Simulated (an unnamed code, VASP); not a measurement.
# Two plane-wave programs on Si

```
Si
1.0
     3.88961    0.00000    0.00000
    -1.94481    3.36850    0.00000
     0.00000    0.00000    6.43634
Si
4
Direct
  0.33333 0.66667 0.00046
  0.66667 0.33333 0.50046
  0.33333 0.66667 0.37454
  0.66667 0.33333 0.87454
```

Change from the starting cell: hydrostatic strain +1.5%.

Alike in both runs: task single point; functional HSE06; k mesh 6 × 6 × 4; no spin polarisation.

|  | VASP | unnamed code |
| --- | --- | --- |
| version | VASP 6.6.1 | unnamed code |
| potentials or method | VASP PAW PBE potentials, release 64 (Si) | plane waves, PAW |
| plane-wave cutoff (eV) | 520 | 420 |
| occupations | gaussian, width 0.01 eV | fixed |
| valence electrons in the cell | 16 | 16 |

```csv
,VASP,unnamed code,unnamed code less VASP
gap on the k mesh at the Fermi level (eV),1.08,1.07,-0.012
pressure (GPa),-4.5,-4.2,+0.30
"traceless stress, the component that is largest in VASP (GPa)",-0.32,-0.32,+0.006
rms of the force components (eV/Å),0.012,0.011,-0.0011
```

Atom by atom the forces differ by 0.001 eV/Å (rms over components). The unnamed code's warnings: stress exchange threshold loose, stress scf threshold loose.
